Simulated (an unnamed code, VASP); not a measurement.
# LaTl3: VASP beside the unnamed code

```
La Tl
1.0
     4.81494    0.00000    0.00000
     0.00000    4.81494    0.00000
     0.00000    0.00000    4.81494
La Tl
1 3
Cartesian
  0.0000 0.0000 0.0000
  0.0000 2.4075 2.4075
  2.4075 0.0000 2.4075
  2.4075 2.4075 0.0000
```

Change from the starting cell: volume scaled by 1.01.

Alike in both runs: task single point; functional PBEsol; k mesh 8 × 8 × 8; occupations fermi-dirac, width 0.05 eV; no spin polarisation.

|  | VASP | unnamed code |
| --- | --- | --- |
| version | VASP 6.6.1 | unnamed code |
| potentials or method | VASP PAW PBE potentials, release 64 (La, Tl_d), cutoff 520 eV | all-electron LAPW, scalar-relativistic |

```tsv
	VASP	unnamed code	unnamed code less VASP
pressure (GPa)	-0.8	-0.7	+0.10
```

VASP's potentials were made for PBE, not for PBEsol. The unnamed code ran all-electron here, and VASP with PAW potentials.

Spin-orbit coupling is off throughout.

Cost of the runs:

|  | VASP | unnamed code |
| --- | --- | --- |
| wall time | not given | 76 s |
| run on | 1 core | 1 thread |
| processor | Intel Xeon 8259CL | Arm Neoverse V2 |
| launch command | `mpirun -np 1 vasp_std > vasp.out` | `dft run input.yaml --threads 1 --pin off --max-ram 4096MiB --backend cpu --events-out ev --progress --plain --runs-dir out` |

Each time is that of a single run on a host shared with other jobs, which can slow it. A run may also have computed things that aren't shown. The unnamed code was a development build. These times show the scale of the cost.
